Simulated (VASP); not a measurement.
# Ba (Im-3m) in VASP: notebook

The runs below take Ba through single point, with LDA.

All numbers are computed with VASP 6.6.1; they aren't measurements. Logs are shortened: lines on timing, memory, paths and dates and some standing lists are left out, and cuts for length are marked.

## 1. The cell of the first run

The structure is cubic, space group Im-3m (No. 229). The conventional cell has a = 3.861 Å, b = 3.861 Å, c = 3.861 Å, α = 90.00°, β = 90.00°, γ = 90.00°. Ba (site symmetry m-3m) has 14 Ba at 3.34 to 3.86 Å within 4.4 Å.

## 2. Single point, LDA

Contents of INCAR:

```
PREC = Accurate
ENCUT = 520
EDIFF = 1E-6
ISMEAR = -1
SIGMA = 0.05
LREAL = False
LASPH = True
NELM = 80
ALGO = Normal
ISIF = 2
LWAVE = False
LCHARG = True
LELF = True
LVHAR = True
NBANDS = 11
```

Contents of KPOINTS:

```
Automatic mesh
0
Gamma
  14 14 14
```

Contents of POSCAR:

```
Ba
1.0
   -1.9306576916      1.9306576916      1.9306576916
    1.9306576916     -1.9306576916      1.9306576916
    1.9306576916      1.9306576916     -1.9306576916
Ba
1
Direct
    0.0000000000      0.0000000000      0.0000000000
```

Potentials or basis: VASP PAW LDA potentials, release 64 (Ba_sv).

Command:

```
$ cat potpaw_LDA.64/Ba_sv/POTCAR > POTCAR
$ mpirun -np 1 vasp_std > vasp.out
```

OUTCAR:

```text
PREC = Accurate
   ENCUT = 520
   EDIFF = 1E-6
   ISMEAR = -1
   LREAL = False
   LASPH = True
   NELM = 80
   ISIF = 2

 ion  position               nearest neighbor table
   1  0.000  0.000  0.000-

  LATTYP: Found a body centered cubic cell.
 ALAT       =     3.8613153832

  Lattice vectors:

 A1 = (  -1.9306576916,   1.9306576916,   1.9306576916)
 A2 = (   1.9306576916,  -1.9306576916,   1.9306576916)
 A3 = (   1.9306576916,   1.9306576916,  -1.9306576916)

Analysis of symmetry for initial positions (statically):
=====================================================================
 Subroutine PRICEL returns:
 Original cell was already a primitive cell.

 Routine SETGRP: Setting up the symmetry group for a
 body centered cubic supercell.

 Subroutine GETGRP returns: Found 48 space group operations
 (whereof 48 operations were pure point group operations)
 out of a pool of 48 trial point group operations.

The static configuration has the point symmetry O_h .

Analysis of symmetry for dynamics (positions and initial velocities):
=====================================================================
 Subroutine PRICEL returns:
 Original cell was already a primitive cell.

 Routine SETGRP: Setting up the symmetry group for a
 body centered cubic supercell.

 Subroutine GETGRP returns: Found 48 space group operations
 (whereof 48 operations were pure point group operations)
 out of a pool of 48 trial point group operations.

The dynamic configuration has the point symmetry O_h .

 Subroutine INISYM returns: Found 48 space group operations
 (whereof 48 operations are pure point group operations),
 and found     1 'primitive' translations

----------------------------------------------------------------------------------------

                                     Primitive cell

  volume of cell :      28.7856

  direct lattice vectors                    reciprocal lattice vectors
    -1.930657692  1.930657692  1.930657692     0.000000000  0.258979104  0.258979104
     1.930657692 -1.930657692  1.930657692     0.258979104  0.000000000  0.258979104
     1.930657692  1.930657692 -1.930657692     0.258979104  0.258979104  0.000000000

  length of vectors
     3.343997214  3.343997214  3.343997214     0.366251762  0.366251762  0.366251762

[... 76 lines left out ...]
   ENCUT  =  520.0 eV  38.22 Ry    6.18 a.u.   6.22  6.22  6.22*2*pi/ulx,y,z
   NELM   =     80;   NELMIN=  2; NELMDL= -5     # of ELM steps
   EDIFF  = 0.1E-05   stopping-criterion for ELM
   LREAL  =      F    real-space projection
   EDIFFG = 0.1E-04   stopping-criterion for IOM
   NSW    =      0    number of steps for IOM
   IBRION =     -1    ionic relax: 0-MD 1-quasi-New 2-CG
   NFREE  =      0    steps in history (QN), initial steepest desc. (CG)
   ISIF   =      2    stress and relaxation
   ISYM   =      2    0-nonsym 1-usesym 2-fastsym
   POTIM  = 0.5000    time-step for ionic-motion
   TEBEG  =    0.0;   TEEND  =   0.0 temperature during run
   PSTRESS=    0.0 pullay stress
   NELECT =      10.0000    total number of electrons
   NUPDOWN=      -1.0000    fix difference up-down
   EMIN   =  10.00;   EMAX   =-10.00  energy-range for DOS
   EFERMI =   0.00;   METHOD = LEGACY
   ISMEAR =    -1;   SIGMA  =   0.05  broadening in eV -4-tet -1-fermi 0-gaus
   EFERMI_NEDOS =   21; number of points for ismear=-14 and -15
   IALGO  =     38    algorithm
   IMIX   =      4    mixing-type and parameters
     AMIX     =   0.40;   BMIX     =  1.00
     AMIX_MAG =   1.60;   BMIX_MAG =  1.00
  volume/ion in A,a.u.               =      28.79       194.26
  Fermi-wavevector in a.u.,A,eV,Ry     =   1.150843  2.174779 18.020107  1.324440
  Thomas-Fermi vector in A             =   2.287505
   LORBIT       =      0    0 simple, 1 ext, 2 COOP (PROOUT), +10 PAW based schemes
   GGA     = CA    functional components
   LHFCALC =     F    Hartree Fock is set to
   AEXX    =    0.0000 exact exchange contribution
   IVDW    =     0    specifies the selected vdW correction
   LEPSILON=     F    determine dielectric tensor
   LRPA    =     F    only Hartree local field effects (RPA)
 non-spin polarized calculation
  energy-cutoff  :      520.00
  volume of cell :       28.79
 maximum number of plane-waves:       798
 NGX is ok and might be reduce to    28

 number of electron      10.0000000 magnetization

 Free energy of the ion-electron system (eV)
  ---------------------------------------------------
  ext. energy  EPLUGINS =         0.00000000
  ---------------------------------------------------
  free energy    TOTEN  =        -1.39588811 eV

  energy without entropy =       -1.38721701  energy(sigma->0) =       -1.39155256

 E-fermi :   5.2764     XC(G=0): -10.6183

 val. band max:        5.2650152168   @ k =   0.4286   0.0714  -0.0000
 cond. band min:       5.3291284970   @ k =   0.4286   0.0714   0.0714
 fundamental gap:      0.0641132802
 Fermi energy:         5.2764487574

 k-point     1 :       0.0000    0.0000    0.0000
  band No.  band energies     occupation
      1     -23.5813      2.00000
      2      -6.5918      2.00000
      3      -6.5918      2.00000
      4      -6.5918      2.00000
      5       3.4250      2.00000
      6       7.6563      0.00000
      7       7.6563      0.00000
      8       7.6563      0.00000
      9      10.5777      0.00000
     10      10.5777      0.00000
     11      14.4180      0.00000
[... 309 lines left out ...]
 k-point    24 :       0.3571    0.2857    0.0000
  band No.  band energies     occupation
      1     -22.6267      2.00000
      2      -9.6204      2.00000
      3      -9.0861      2.00000
      4      -7.1354      2.00000
      5       4.8427      1.99966
      6       6.7972      0.00000
      7       7.7656      0.00000
      8      11.3276      0.00000
      9      12.3069      0.00000
     10      16.0965      0.00000
     11      18.2849      0.00000

 [... further k-points ...]
[... 5 lines left out ...]
  --------------------------------------------------------------------------------------
  -------------------------------------------------------------------------------------
  Total        3.1614277      3.1614277      3.1614277     -0.0000000      0.0000000      0.0000000
  in kB      175.9616422    175.9616422    175.9616422     -0.0000000      0.0000000      0.0000000
  external PRESSURE =     175.9616422 kB  Pullay stress =       0.0000000 kB

 VOLUME and BASIS-vectors are now :
 -----------------------------------------------------------------------------
  energy-cutoff  :      520.00
  volume of cell :       28.79
      direct lattice vectors                 reciprocal lattice vectors
    -1.930657692  1.930657692  1.930657692     0.000000000  0.258979104  0.258979104
     1.930657692 -1.930657692  1.930657692     0.258979104  0.000000000  0.258979104
     1.930657692  1.930657692 -1.930657692     0.258979104  0.258979104  0.000000000

 POSITION                                       TOTAL-FORCE (eV/Angst)
 -----------------------------------------------------------------------------------
      0.00000      0.00000      0.00000        -0.000000      0.000000     -0.000000
 -----------------------------------------------------------------------------------
    total drift:                                0.000000     -0.000000     -0.000000

  FREE ENERGIE OF THE ION-ELECTRON SYSTEM (eV)
  ---------------------------------------------------
  free  energy   TOTEN  =        -1.3958881053 eV

  energy  without entropy=       -1.3872170097  energy(sigma->0) =       -1.39155256
```

OSZICAR:

```text
N       E                     dE             d eps       ncg     rms          rms(c)
DAV:   1     0.458245940497E+02    0.45825E+02   -0.52014E+03  2288   0.841E+02
DAV:   2    -0.647828764762E-01   -0.45889E+02   -0.44558E+02  2813   0.155E+02
DAV:   3    -0.155259334405E+01   -0.14878E+01   -0.14552E+01  2921   0.251E+01
DAV:   4    -0.157320429284E+01   -0.20611E-01   -0.20553E-01  2728   0.291E+00
DAV:   5    -0.157369217768E+01   -0.48788E-03   -0.48779E-03  2902   0.335E-01    0.749E+00
DAV:   6    -0.144275586757E+01    0.13094E+00   -0.12674E-01  2977   0.235E+00    0.396E+00
DAV:   7    -0.139637376014E+01    0.46382E-01   -0.12177E-01  3222   0.225E+00    0.359E-01
DAV:   8    -0.139591072304E+01    0.46304E-03   -0.24490E-03  2759   0.341E-01    0.612E-02
DAV:   9    -0.139589259835E+01    0.18125E-04   -0.60832E-05  2698   0.545E-02    0.174E-02
DAV:  10    -0.139588808643E+01    0.45119E-05   -0.40906E-06  2839   0.187E-02    0.111E-03
DAV:  11    -0.139588810528E+01   -0.18848E-07   -0.93241E-08  1471   0.184E-03
   1 F= -.13958881E+01 E0= -.13915526E+01  d E =-.867110E-02
```

stdout:

```text
POSCAR found type information on POSCAR Ba
 POSCAR found :  1 types and       1 ions
 scaLAPACK will be used
 LDA part: xc-table for (Slater(with rela. corr.)+CA(PZ))
 , standard interpolation
 POSCAR, INCAR and KPOINTS ok, starting setup
 FFT: planning ... GRIDC
 FFT: planning ... GRID_SOFT
 FFT: planning ... GRID
 WAVECAR not read
 entering main loop
```

Run time: 20 s. Hardware: 1 thread of AMD EPYC 9R45 (Zen 5), shared host; peak memory 0.13 GiB.

What came out:

| Item | Value |
| --- | --- |
| Free energy | -1.3959 eV |
| Pressure | 17.6 GPa |
| Band gap on the k mesh | zero (bands 5 and 6 overlap by 4.27 eV) |

Caveat: the cell stands under pressure; spin-orbit coupling is left out, which moves the levels of the heavy elements.

## 3. Single point, LDA

Contents of INCAR:

```
SYSTEM = Ba
  PREC = Accurate
  ENCUT = 520
  EDIFF = 1E-6
  ISMEAR = -1
  SIGMA = 0.05
  LREAL = .False.
  LASPH = .True.
  NELM = 100
  ALGO = Normal
  ISIF = 2
  LWAVE = .False.
  LCHARG = .True.
  LELF = .True.
  LVHAR = .True.
  NBANDS = 11
```

Contents of KPOINTS:

```
regular mesh
0
Gamma
  14 14 14
  0 0 0
```

POSCAR is that of step 2.

Potentials or basis: VASP PAW LDA potentials, release 64 (Ba_sv).

Command:

```
$ cat potpaw_LDA.64/Ba_sv/POTCAR > POTCAR
$ mpirun -np 1 vasp_std > vasp.out
```

OUTCAR:

```text
SYSTEM = Ba
   PREC = Accurate
   ENCUT = 520
   EDIFF = 1E-6
   ISMEAR = -1
   LREAL = .False.
   LASPH = .True.
   NELM = 100
   ISIF = 2

 ion  position               nearest neighbor table
   1  0.000  0.000  0.000-

  LATTYP: Found a body centered cubic cell.
 ALAT       =     3.8613153832

  Lattice vectors:

 A1 = (  -1.9306576916,   1.9306576916,   1.9306576916)
 A2 = (   1.9306576916,  -1.9306576916,   1.9306576916)
 A3 = (   1.9306576916,   1.9306576916,  -1.9306576916)

Analysis of symmetry for initial positions (statically):
=====================================================================
 Subroutine PRICEL returns:
 Original cell was already a primitive cell.

 Routine SETGRP: Setting up the symmetry group for a
 body centered cubic supercell.

 Subroutine GETGRP returns: Found 48 space group operations
 (whereof 48 operations were pure point group operations)
 out of a pool of 48 trial point group operations.

The static configuration has the point symmetry O_h .

Analysis of symmetry for dynamics (positions and initial velocities):
[... 159 lines left out ...]
 val. band max:        5.2650152169   @ k =   0.4286   0.0714  -0.0000
 cond. band min:       5.3291284970   @ k =   0.4286   0.0714   0.0714
 fundamental gap:      0.0641132802
 Fermi energy:         5.2764487574

 k-point     1 :       0.0000    0.0000    0.0000
  band No.  band energies     occupation
      1     -23.5813      2.00000
      2      -6.5918      2.00000
      3      -6.5918      2.00000
      4      -6.5918      2.00000
      5       3.4250      2.00000
      6       7.6563      0.00000
      7       7.6563      0.00000
      8       7.6563      0.00000
      9      10.5777      0.00000
     10      10.5777      0.00000
     11      14.4180      0.00000
[... 309 lines left out ...]
 k-point    24 :       0.3571    0.2857    0.0000
  band No.  band energies     occupation
      1     -22.6267      2.00000
      2      -9.6204      2.00000
      3      -9.0861      2.00000
      4      -7.1354      2.00000
      5       4.8427      1.99966
      6       6.7972      0.00000
      7       7.7656      0.00000
      8      11.3276      0.00000
      9      12.3069      0.00000
     10      16.0965      0.00000
     11      18.2849      0.00000

 [... further k-points ...]
[... 5 lines left out ...]
  --------------------------------------------------------------------------------------
  -------------------------------------------------------------------------------------
  Total        3.1614277      3.1614277      3.1614277      0.0000000      0.0000000     -0.0000000
  in kB      175.9616423    175.9616423    175.9616423      0.0000000      0.0000000     -0.0000000
  external PRESSURE =     175.9616423 kB  Pullay stress =       0.0000000 kB

 VOLUME and BASIS-vectors are now :
 -----------------------------------------------------------------------------
  energy-cutoff  :      520.00
  volume of cell :       28.79
      direct lattice vectors                 reciprocal lattice vectors
    -1.930657692  1.930657692  1.930657692     0.000000000  0.258979104  0.258979104
     1.930657692 -1.930657692  1.930657692     0.258979104  0.000000000  0.258979104
     1.930657692  1.930657692 -1.930657692     0.258979104  0.258979104  0.000000000

 POSITION                                       TOTAL-FORCE (eV/Angst)
 -----------------------------------------------------------------------------------
      0.00000      0.00000      0.00000         0.000000     -0.000000      0.000000
 -----------------------------------------------------------------------------------
    total drift:                               -0.000000     -0.000000     -0.000000

  FREE ENERGIE OF THE ION-ELECTRON SYSTEM (eV)
  ---------------------------------------------------
  free  energy   TOTEN  =        -1.3958881054 eV

  energy  without entropy=       -1.3872170098  energy(sigma->0) =       -1.39155256
```

It took 15 s on 1 thread of Intel Xeon 8481C, shared host; peak memory 0.16 GiB.

What came out:

```
Free energy            : -1.3959 eV
Pressure               : 17.6 GPa
Band gap on the k mesh : zero (bands 5 and 6 overlap by 4.27 eV)
```

Levels at points of the mesh, in eV from the Fermi level:
| k point | band 1 | band 2 | band 3 | band 4 | band 5 | band 6 | band 7 | band 8 | band 9 | band 10 |
| --- | --- | --- | --- | --- | --- | --- | --- | --- | --- | --- |
| (0.00, 0.00, 0.00) | -28.86 | -11.87 | -11.87 | -11.87 | -1.85 | 2.38 | 2.38 | 2.38 | 5.30 | 5.30 |
| (0.50, 0.00, 0.00) | -28.01 | -15.63 | -13.01 | -12.00 | -1.88 | -0.15 | 6.02 | 6.10 | 7.01 | 8.19 |
| (0.50, 0.50, 0.50) | -27.46 | -14.33 | -14.33 | -14.33 | -2.69 | -2.69 | 9.47 | 9.47 | 9.47 | 10.16 |

Caveat: the cell stands under pressure; spin-orbit coupling is left out, which moves the levels of the heavy elements.

The gap in the log of VASP goes by the Fermi energy; the results here count the filled bands.